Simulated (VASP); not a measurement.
A run of VASP 6.6.1 is set up as follows.

INCAR

```
PREC = Accurate
ENCUT = 400
EDIFF = 1E-8
ISMEAR = -1
SIGMA = 0.03
LREAL = False
LASPH = True
NELM = 120
ALGO = Normal
ISIF = 2
LWAVE = False
LCHARG = False
GGA = PS
LEFG = True
NBANDS = 16
GGA_COMPAT = False
```

KPOINTS

```
Automatic mesh
0
Gamma
  6 6 5
```

The input POSCAR:

```
Se
1.0
    4.3661999489      0.0000000000      0.0000000000
   -2.1830999745      3.7812400738      0.0000000000
    0.0000000000      0.0000000000      4.8049920000
Se
3
Direct
    0.2254000000      0.0000000000      0.3333333333
    0.0000000000      0.2254000000      0.6666666667
    0.7746000000      0.7746000000      0.0000000000
```

Potentials or basis: VASP PAW PBE potentials, release 64 (Se).

Launch:

```console
$ cat potpaw_PBE.64/Se/POTCAR > POTCAR
$ mpirun -np 1 vasp_std > vasp.out
```

Estimate the largest force.

0.732 eV/Å.

Estimate the band gap on the k mesh.

1.16 eV (least direct gap 1.67 eV).

Estimate the pressure.

2.9 GPa.

Stress tensor (GPa, compression positive):
```
1.67 0.00 0.00
0.00 1.67 0.00
0.00 0.00 5.48
```

Caveat: the cell differs from its parent crystal (zz strain of -3 %); without QUAD_EFG the Cq values of the log hold for a quadrupole moment of 1 mb, not for the nuclei; the PAW data sets were made with another functional, which shifts forces and pressure a little. A k mesh can miss the band edges.

Time and hardware: the VASP run behind this (3 atoms in its input) needed 20 s (wall time) on one MPI rank of Intel Xeon Platinum 8259CL (Skylake/Cascade Lake). The host was shared, so the time is rough.
